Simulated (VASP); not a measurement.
Wanted: the native input for a VASP 6.6.1 run.

```
Task                   : single point
Functional             : PBE
Potentials or basis    : VASP PAW PBE potentials, release 64 (Si, Mo_sv)
Cutoff                 : 500 eV
k mesh                 : 4 × 4 × 4
Occupations            : gaussian, width 0.2 eV
Spin                   : no spin polarisation
Dipole correction      : no
Further INCAR settings : ALGO = Normal; EDIFF = 1e-06; NBANDS = 38
```

The structure of Si4Mo3 lies in POSCAR:

```
Si4Mo3
1.0
   -3.0050348124      3.0050348124      3.0050348124
    3.0050348124     -3.0050348124      3.0050348124
    3.0050348124      3.0050348124     -3.0050348124
Si Mo
4 3
Direct
    0.5000000000      0.5000000000      0.5000000000
    0.0000000000      0.0000000000      0.5000000000
    0.0000000000      0.5000000000      0.0000000000
    0.5000000000      0.0000000000      0.0000000000
    0.0000000000      0.5000000000      0.5000000000
    0.5000000000      0.0000000000      0.5000000000
    0.5000000000      0.5000000000      0.0000000000
```

The cell was generated, and may not be a known phase.

The input as run:

INCAR

```
PREC = Accurate ; ENCUT = 500
EDIFF = 1E-6 ; ISMEAR = 0
SIGMA = 0.2 ; LREAL = F
LASPH = T ; NELM = 120
ALGO = Normal ; ISIF = 2
LWAVE = F ; LCHARG = F
GGA = PE ; NBANDS = 38
GGA_COMPAT = F
```

KPOINTS

```
regular mesh
0
Gamma
  4 4 4
```

Potentials or basis: VASP PAW PBE potentials, release 64 (Si, Mo_sv).

Run with:

```sh
$ cat potpaw_PBE.64/Si/POTCAR potpaw_PBE.64/Mo_sv/POTCAR > POTCAR
$ mpirun -np 1 vasp_std > vasp.out
```

Results of the run:

* Pressure: -0.3 GPa
* Band gap on the k mesh: zero (bands 29 and 30 overlap by 1.09 eV)

Caveat: the k points lie up to 0.37 Å⁻¹ apart, too coarse for converged energies and pressures of a metal.

It took 26 s on 1 thread of Intel Xeon 8481C, with other jobs on the host, peak memory 0.24 GiB.
